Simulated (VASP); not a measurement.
Write the native input for VASP 6.6.1 that does the following.

```yaml
Task: single point
Functional: PBEsol
Potentials_or_basis: VASP PAW PBE potentials, release 64 (As)
Cutoff: 400 eV
k_mesh: 12 × 12 × 1
Occupations: gaussian, width 0.02 eV
Spin: no spin polarisation
Dipole_correction: yes
Further_INCAR_settings: ALGO = Normal; EDIFF = 1e-06; NBANDS = 12; NELMDL = -8
```

The structure of As lies in POSCAR:

```
As
1.0
    3.5439013443      0.0000000000      0.0000000000
   -1.7719506722      3.0691085927      0.0000000000
    0.0000000000      0.0000000000     26.5821769978
As
2
Direct
    0.3333333333      0.6666666667      0.4023843410
    0.6666666667      0.3333333333      0.4546627325
```

The input as run:

INCAR

```
SYSTEM = As
PREC = Accurate
ENCUT = 400
EDIFF = 1E-6
ISMEAR = 0
SIGMA = 0.02
LREAL = .False.
LASPH = .True.
NELM = 120
ALGO = Normal
ISIF = 2
LWAVE = .False.
LCHARG = .False.
LDIPOL = .True.
IDIPOL = 3
DIPOL = 0.5 0.5 0.429
GGA = PS
NBANDS = 12
GGA_COMPAT = .False.
NELMDL = -8
```

KPOINTS

```
regular mesh
0
Gamma
  12 12 1
  0 0 0
```

Potentials or basis: VASP PAW PBE potentials, release 64 (As).

Command:

```console
$ cat potpaw_PBE.64/As/POTCAR > POTCAR
$ mpirun -np 1 vasp_std > vasp.out
```

Results of the run:

* Largest force: 0.114 eV/Å
* Band gap on the k mesh: 1.48 eV (least direct gap 2.08 eV)

Caveat: the PAW data sets were made with another functional, which shifts forces and pressure a little.

Wall time 49 s on 1 thread of Intel Xeon 8481C (shared host), peak memory 0.3 GiB.
